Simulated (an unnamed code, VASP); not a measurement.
One calculation of P, two programs

The input INCAR:

```
PREC = Accurate
ENCUT = 520
EDIFF = 1E-7
ISMEAR = -1
SIGMA = 0.01
LREAL = False
LASPH = True
NELM = 150
ALGO = Normal
ISIF = 2
LWAVE = False
LCHARG = False
ISPIN = 2
MAGMOM = 3
LORBIT = 11
ISYM = 0
NBANDS = 12
```

KPOINTS

```
Automatic mesh
0
Gamma
  1 1 1
```

POSCAR

```
P
1.0
   14.0000000000      0.0000000000      0.0000000000
    0.0000000000     14.4000000000      0.0000000000
    0.0000000000      0.0000000000     14.8000000000
P
1
Direct
    0.5000000000      0.5000000000      0.5000000000
```

Input for the unnamed code:

```yaml
crystal:
  lattice:
    - [14.0, 0.0, 0.0]
    - [0.0, 14.4, 0.0]
    - [0.0, 0.0, 14.8]
  atoms:
    - { symbol: P, position: [0.5, 0.5, 0.5], spin: 3.0 }
  symmetry: { detect: false, time_reversal: true }
hamiltonian:
  xc: lda
  pseudopotentials:
    kind: paw
    paw:
      P: "pseudopotentials/P.paw"
basis:
  ecutwfc: 420
  fft_grid_basis: typed
kpoints:
  mp_grid: { grid: [1, 1, 1], shift: [0, 0, 0] }
magnetization:
  spin_polarized: true
scf:
  occupations: { method: fermi_dirac, width: 0.01 }
output:
  write_density: true
  write_potential: true
  elf: true
  volumetric_format: npy
```

Alike in both runs: task single point; functional LDA; k mesh 1 × 1 × 1; occupations fermi-dirac, width 0.01 eV; collinear spin.

```csv
,VASP,unnamed code
version,VASP 6.6.1,unnamed code
potentials or method,"VASP PAW LDA potentials, release 64 (P)","plane waves (420 eV) with PAW, scalar-relativistic"
plane-wave cutoff (eV),520,420
valence electrons in the cell,5,5
```

|  | VASP | unnamed code | unnamed code less VASP |
| --- | --- | --- | --- |
| gap on the k mesh at the Fermi level (eV) | 2.08 | 2.16 | +0.086 |
| net moment per atom (μB) | 3.00 | 3.00 | 0.000 |
| size of the moment on the site where the two differ most (μB) | 1.21 | 3.00 | +1.792 |

The unnamed code warns that its potentials were made for another functional, while VASP's fit it. LDA's correlation is that of Perdew and Zunger in VASP and of Perdew and Wang (1992) in the unnamed code. Site moments also hang on the region over which each program counts them. The unnamed code's warnings: xc potential rough in thin density.

How long it took:

|  | unnamed code | VASP |
| --- | --- | --- |
| wall time | 8.4 s | not given |
| run on | 4 threads | 1 core |
| processor | Intel Xeon Platinum 8488C (Sapphire Rapids) | Intel Xeon Platinum 8259CL (Skylake/Cascade Lake) |
| launch command | `dft run input.yaml --threads 4 --pin off --max-ram 8192MiB --backend cpu --events-out ev --progress --plain --runs-dir out` | `mpirun -np 1 vasp_gam > vasp.out` |

Each time is that of a single run on a shared host, so it is rough. A time includes anything else that the run computed. The unnamed code was a development build. These times show the scale of the cost.
